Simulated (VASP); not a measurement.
Write the native input for VASP 6.6.1 that does the following.

| Property | Result |
| --- | --- |
| Task | single point |
| Functional | PBE |
| Potentials or basis | VASP PAW PBE potentials, release 64 (Si) |
| Cutoff | 520 eV |
| k mesh | 15 × 15 × 1 |
| Occupations | gaussian, width 0.1 eV |
| Spin | no spin polarisation |
| Dipole correction | yes |
| Further INCAR settings | ALGO = Normal; EDIFF = 1e-07; NBANDS = 11 |

The structure of Si lies in POSCAR:

```
Si
1.0
    3.8130000000      0.0000000000      0.0000000000
   -1.9065000000      3.3021548646      0.0000000000
    0.0000000000      0.0000000000     28.0000000000
Si
2
Direct
    0.3333333333      0.6666666667      0.5025535714
    0.6666666667      0.3333333333      0.4974464286
```

These files were run (other wordings do the same):

INCAR

```
ALGO = Normal
DIPOL = 0.5 0.5 0.500
EDIFF = 1E-7
ENCUT = 520
GGA = PE
IDIPOL = 3
ISIF = 2
ISMEAR = 0
LASPH = T
LCHARG = F
LDIPOL = T
LREAL = F
LWAVE = F
NBANDS = 11
NELM = 80
PREC = Accurate
SIGMA = 0.1
```

KPOINTS

```
k-points
0
Gamma
  15 15 1
```

Potentials or basis: VASP PAW PBE potentials, release 64 (Si).

Run with:

```bash
$ cat potpaw_PBE.64/Si/POTCAR > POTCAR
$ mpirun -np 1 vasp_std > vasp.out
```

It gave:

The largest force is 0.168 eV/Å and the band gap on the k mesh is zero (filled and empty bands touch).

Wall time 82 s on 1 thread of AMD EPYC 9R45 96-Core Processor (Zen 5) (shared host), peak memory 0.4 GiB.
